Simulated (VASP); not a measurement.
A run of VASP 6.6.1 is set up as follows.

The input POSCAR:

```
Ga
1.0
    1.3830000000     -4.0265000000      0.0000000000
    1.3830000000      4.0265000000      0.0000000000
   -0.1174474948      0.0000000000      3.3299294416
Ga
2
Direct
    0.8690000000      0.1310000000      0.2500000000
    0.1310000000      0.8690000000      0.7500000000
```

INCAR.step1

```
SYSTEM = Ga
  PREC = Accurate
  ENCUT = 550
  ISMEAR = 0
  SIGMA = 0.1
  LREAL = .FALSE.
  LASPH = .TRUE.
  NELM = 120
  NBANDS = 20
  GGA = PE
  ALGO = Normal
  EDIFF = 1E-5
  LWAVE = .TRUE.
  LCHARG = .FALSE.
  GGA_COMPAT = .FALSE.
```

The input INCAR.step2:

```
SYSTEM = Ga
  PREC = Accurate
  ENCUT = 550
  EDIFF = 1E-6
  ISMEAR = 0
  SIGMA = 0.1
  LREAL = .FALSE.
  LASPH = .TRUE.
  NELM = 120
  ALGO = Normal
  ISIF = 2
  LWAVE = .FALSE.
  LCHARG = .FALSE.
  METAGGA = R2SCAN
  LMIXTAU = .TRUE.
  NBANDS = 20
  ISTART = 1
  GGA_COMPAT = .FALSE.
```

KPOINTS

```
regular mesh
0
G
  8 8 6
  0 0 0
```

Potentials or basis: VASP PAW PBE potentials, release 64 (Ga_d).

Run with:

```sh
$ cat potpaw_PBE.64/Ga_d/POTCAR > POTCAR
$ cp INCAR.step1 INCAR
$ mpirun -np 1 vasp_std > vasp.out
$ cp INCAR.step2 INCAR
$ mpirun -np 1 vasp_std > vasp.out
```

**Question.** Estimate the band gap on the k mesh.

**Answer.** Zero (bands 13 and 14 overlap by 8.75 eV).

**Question.** What does it give for the largest force?

**Answer.** 0.224 eV/Å.

Forces in eV/Å, atoms in the order of the input:
```
Ga   0.000  0.224  0.000
Ga   0.000 -0.224  0.000
```

Caveat: the PAW data sets were made with another functional, which shifts forces and pressure a little.

Timing: the r2SCAN single point behind this (2 atoms in its input) took 6.4 min of wall time on one MPI rank of Intel Xeon 8481C. The host was shared with other jobs.
